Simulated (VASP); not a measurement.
# HfB2 (P6/mmm) in VASP: further runs

HfB2 is run at these levels: PBE; tasks: single point, relaxation of cell and atoms.

Everything below comes from runs of VASP 6.6.1. Logs are shortened: lines on timing, memory, paths and dates and some standing lists are left out, and cuts for length are marked.

**1. The cell of the first run**

The structure is hexagonal, space group P6/mmm (No. 191). The conventional cell has a = 3.145 Å, b = 3.145 Å, c = 3.487 Å, α = 90.00°, β = 90.00°, γ = 120.00°. Hf (site symmetry 6/mmm) has 12 B at 2.52 Å and 6 Hf at 3.15 Å within 3.3 Å. B (site symmetry -6m2) has 3 B at 1.82 Å within 2.4 Å.

**2. Single point, PBE**

INCAR

```
SYSTEM = HfB2
ALGO = Normal
EDIFF = 1E-7
ENCUT = 520
GGA = PE
ISIF = 2
ISMEAR = 0
LASPH = .TRUE.
LCHARG = .FALSE.
LREAL = .FALSE.
LWAVE = .FALSE.
NBANDS = 15
NELM = 80
PREC = Accurate
SIGMA = 0.05
```

KPOINTS

```
k-points
0
G
  12 12 10
  0 0 0
```

POSCAR

```
HfB2
1.0
    3.1453441695      0.0000000000      0.0000000000
   -1.5726720848      2.7239479545      0.0000000000
    0.0000000000      0.0000000000      3.4869450722
Hf B
1 2
Direct
    0.0000000000      0.0000000000      0.0000000000
    0.3333333333      0.6666666667      0.5000000000
    0.6666666667      0.3333333333      0.5000000000
```

Potentials or basis: VASP PAW PBE potentials, release 64 (Hf_pv, B).

Launch:

```
> cat potpaw_PBE.64/Hf_pv/POTCAR potpaw_PBE.64/B/POTCAR > POTCAR
> mpirun -np 1 vasp_std > vasp.out
```

OUTCAR:

```text
SYSTEM = HfB2
   EDIFF = 1E-7
   ENCUT = 520
   GGA = PE
   ISIF = 2
   ISMEAR = 0
   LASPH = .TRUE.
   LREAL = .FALSE.
   NELM = 80
   PREC = Accurate

 ion  position               nearest neighbor table
   1  0.000  0.000  0.000-   2 2.52   3 2.52   2 2.52   3 2.52   3 2.52   3 2.52   2 2.52   2 2.52
                             3 2.52   3 2.52   2 2.52   2 2.52
   2  0.333  0.667  0.500-   3 1.82   3 1.82   3 1.82   1 2.52   1 2.52   1 2.52   1 2.52   1 2.52
                             1 2.52
   3  0.667  0.333  0.500-   2 1.82   2 1.82   2 1.82   1 2.52   1 2.52   1 2.52   1 2.52   1 2.52
                             1 2.52

  LATTYP: Found a hexagonal cell.
 ALAT       =     3.1453441695
 C/A-ratio  =     1.1086052541

  Lattice vectors:

 A1 = (   3.1453441695,   0.0000000000,   0.0000000000)
 A2 = (  -1.5726720848,   2.7239479545,   0.0000000000)
 A3 = (   0.0000000000,   0.0000000000,   3.4869450722)

Analysis of symmetry for initial positions (statically):
=====================================================================
 Subroutine PRICEL returns:
 Original cell was already a primitive cell.

 Routine SETGRP: Setting up the symmetry group for a
 hexagonal supercell.

 Subroutine GETGRP returns: Found 24 space group operations
 (whereof 24 operations were pure point group operations)
 out of a pool of 24 trial point group operations.

The static configuration has the point symmetry D_6h.

Analysis of symmetry for dynamics (positions and initial velocities):
=====================================================================
 Subroutine PRICEL returns:
 Original cell was already a primitive cell.

 Routine SETGRP: Setting up the symmetry group for a
 hexagonal supercell.

 Subroutine GETGRP returns: Found 24 space group operations
 (whereof 24 operations were pure point group operations)
 out of a pool of 24 trial point group operations.

The dynamic configuration has the point symmetry D_6h.

 Subroutine INISYM returns: Found 24 space group operations
 (whereof 24 operations are pure point group operations),
 and found     1 'primitive' translations

----------------------------------------------------------------------------------------

                                     Primitive cell

  volume of cell :      29.8753

  direct lattice vectors                    reciprocal lattice vectors
     3.145344169  0.000000000  0.000000000     0.317930232  0.183557105  0.000000000
    -1.572672085  2.723947954  0.000000000     0.000000000  0.367114209  0.000000000
[... 100 lines left out ...]
   EMIN   =  10.00;   EMAX   =-10.00  energy-range for DOS
   EFERMI =   0.00;   METHOD = LEGACY
   ISMEAR =     0;   SIGMA  =   0.05  broadening in eV -4-tet -1-fermi 0-gaus
   EFERMI_NEDOS =   21; number of points for ismear=-14 and -15
   IALGO  =     38    algorithm
   IMIX   =      4    mixing-type and parameters
     AMIX     =   0.40;   BMIX     =  1.00
     AMIX_MAG =   1.60;   BMIX_MAG =  1.00
  volume/ion in A,a.u.               =       9.96        67.20
  Fermi-wavevector in a.u.,A,eV,Ry     =   1.329467  2.512328 24.048049  1.767482
  Thomas-Fermi vector in A             =   2.458627
   LORBIT       =      0    0 simple, 1 ext, 2 COOP (PROOUT), +10 PAW based schemes
   GGA     = PE    functional components
   LHFCALC =     F    Hartree Fock is set to
   AEXX    =    0.0000 exact exchange contribution
   IVDW    =     0    specifies the selected vdW correction
   LEPSILON=     F    determine dielectric tensor
   LRPA    =     F    only Hartree local field effects (RPA)
 non-spin polarized calculation
 Gauss-broadening in eV      SIGMA  =   0.05
  energy-cutoff  :      520.00
  volume of cell :       29.88
 maximum number of plane-waves:       820
 NGX is ok and might be reduce to    24
   NGX = 11   NGY = 11   NGZ = 13

 number of electron      15.9999997 magnetization

 Free energy of the ion-electron system (eV)
  ---------------------------------------------------
  ext. energy  EPLUGINS =         0.00000000
  ---------------------------------------------------
  free energy    TOTEN  =       -26.40224295 eV

  energy without entropy =      -26.40156056  energy(sigma->0) =      -26.40190176

 E-fermi :   7.7938     XC(G=0): -12.5713

 val. band max:        7.7866128955   @ k =   0.0833   0.0000   0.3000
 cond. band min:       7.8447385672   @ k =   0.0833   0.0833   0.3000
 fundamental gap:      0.0581256717
 Fermi energy:         7.7938372145

 k-point     1 :       0.0000    0.0000    0.0000
  band No.  band energies     occupation
      1     -23.0244      2.00000
      2     -22.5339      2.00000
      3     -22.5339      2.00000
      4      -6.0947      2.00000
      5       4.6362      2.00000
      6       4.7441      2.00000
      7       4.7441      2.00000
      8       4.8429      2.00000
      9      11.6271      0.00000
     10      11.6271      0.00000
     11      12.2569      0.00000
     12      12.2569      0.00000
     13      12.5859      0.00000
     14      12.5992      0.00000
[... 401 lines left out ...]
      2     -22.9500      2.00000
      3     -22.6619      2.00000
      4      -3.8781      2.00000
      5       0.7081      2.00000
      6       3.7303      2.00000
      7       4.2485      2.00000
      8       5.2359      2.00000
      9       9.8515      0.00000
     10      10.6486      0.00000
     11      11.0546      0.00000
     12      12.5109      0.00000
     13      14.1845      0.00000
     14      15.9645      0.00000
     15      18.4863      0.00000

 [... further k-points ...]

------------------------ aborting loop because EDIFF is reached ----------------------------------------

  FORCE on cell =-STRESS in cart. coord.  units (eV):
  Direction    XX          YY          ZZ          XY          YZ          ZX
  --------------------------------------------------------------------------------------
  -------------------------------------------------------------------------------------
  Total       -0.0924489     -0.0924489     -0.0388590      0.0000000     -0.0000000      0.0000000
  in kB       -4.9579291     -4.9579291     -2.0839644      0.0000000     -0.0000000      0.0000000
  external PRESSURE =      -3.9999408 kB  Pullay stress =       0.0000000 kB

 VOLUME and BASIS-vectors are now :
 -----------------------------------------------------------------------------
  energy-cutoff  :      520.00
  volume of cell :       29.88
      direct lattice vectors                 reciprocal lattice vectors
     3.145344169  0.000000000  0.000000000     0.317930232  0.183557105  0.000000000
    -1.572672085  2.723947954  0.000000000     0.000000000  0.367114209  0.000000000
     0.000000000  0.000000000  3.486945072     0.000000000  0.000000000  0.286783984

 POSITION                                       TOTAL-FORCE (eV/Angst)
 -----------------------------------------------------------------------------------
      0.00000      0.00000      0.00000        -0.000000      0.000000      0.000000
     -0.00000      1.81597      1.74347        -0.000000     -0.000000      0.000000
      1.57267      0.90798      1.74347         0.000000      0.000000      0.000000
 -----------------------------------------------------------------------------------
    total drift:                               -0.000000      0.000000      0.000000

  FREE ENERGIE OF THE ION-ELECTRON SYSTEM (eV)
  ---------------------------------------------------
  free  energy   TOTEN  =       -26.4022429546 eV

  energy  without entropy=      -26.4015605579  energy(sigma->0) =      -26.40190176
```

Run time: 29 s. Hardware: 1 thread of Intel Xeon 8259CL, shared host; peak memory 0.18 GiB.

Results:

```yaml
Free_energy: -26.4022 eV
Pressure: -0.4 GPa
Band_gap_on_the_k_mesh: zero (bands 8 and 9 overlap by 1.30 eV)
```

Stress tensor (GPa, compression positive):
```
-0.50  0.00  0.00
 0.00 -0.50  0.00
 0.00  0.00 -0.21
```

Caveat: spin-orbit coupling is left out, which moves the levels of the heavy elements.

**3. Relaxation of cell and atoms, PBE**

This run uses another cell than the first one, of 10.00 Å³/atom.

INCAR

```
PREC = Accurate ; ENCUT = 600
EDIFF = 1E-6 ; ISMEAR = 0
SIGMA = 0.05 ; LREAL = F
LASPH = T ; NELM = 80
ALGO = Normal ; ISIF = 3
LWAVE = F ; LCHARG = F
GGA = PE ; IBRION = 2
NSW = 80 ; EDIFFG = -0.01
```

KPOINTS

```
Automatic mesh
0
Gamma
  12 12 10
```

POSCAR

```
HfB2
1.0
    3.1749948148      0.0000000000      0.0000000000
   -1.5874974074      2.7496261665      0.0000000000
    0.0000000000      0.0000000000      3.4377639363
Hf B
1 2
Direct
    0.0000000000      0.0000000000      0.0000000000
    0.3333333333      0.6666666667      0.5000000000
    0.6666666667      0.3333333333      0.5000000000
```

Potentials or basis: VASP PAW PBE potentials, release 64 (Hf_pv, B).

Launch:

```
> cat potpaw_PBE.64/Hf_pv/POTCAR potpaw_PBE.64/B/POTCAR > POTCAR
> mpirun -np 1 vasp_std > vasp.out
```

Wall time 2.6 min (1 thread of Intel Xeon 8259CL, shared host); peak memory 0.21 GiB.

Results (log left out):

```
Free energy                           : -26.4045 eV
Relaxed volume                        : 9.94 Å³/atom
Relaxed cell                          : a = 3.143 Å, b = 3.143 Å, c = 3.487 Å, α = 90.00°, β = 90.00°, γ = 120.00°
Space group after relaxing (to 0.1 Å) : P6/mmm (No. 191)
Energy gained by relaxing             : 4.7 meV/atom
Ionic steps                           : 5
Pressure after relaxing               : 0.0 GPa
Band gap on the k mesh                : zero (bands 8 and 9 overlap by 1.30 eV)
```

Step by step:
```
step  energy change (eV)  largest force (eV/Å)  pressure (GPa)  volume (Å³)
   1              0.0000                0.0000           -1.93        30.01
   2             -0.0109                0.0000            3.03        29.48
   3             -0.0127                0.0000            1.65        29.63
   4             -0.0136                0.0000           -1.05        29.96
   5             -0.0142                0.0000            0.00        29.83
```

Final structure:
```yaml
crystal:
  lattice:
    - [3.14303, 0.00000, 0.00000]
    - [-1.57151, 2.72194, 0.00000]
    - [0.00000, 0.00000, 3.48654]
  atoms:
    - { symbol: Hf, position: [0.00000, 0.00000, 0.00000] }
    - { symbol: B, position: [0.33333, 0.66667, 0.50000] }
    - { symbol: B, position: [0.66667, 0.33333, 0.50000] }
```

Levels at points of the mesh, in eV from the Fermi level:
```
           k point  band 6  band 7  band 8  band 9  band 10  band 11
(0.00, 0.00, 0.00)   -3.05   -3.05   -2.96    3.84     3.84     4.47
(0.50, 0.00, 0.00)   -4.29   -3.60   -3.02    1.93     2.55     5.38
(0.00, 0.00, 0.50)   -1.36   -1.36    0.16    0.16     0.83     0.83
(0.50, 0.00, 0.50)   -5.11   -4.86   -2.84    3.82     3.96     6.06
```

Caveat: spin-orbit coupling is left out, which moves the levels of the heavy elements.
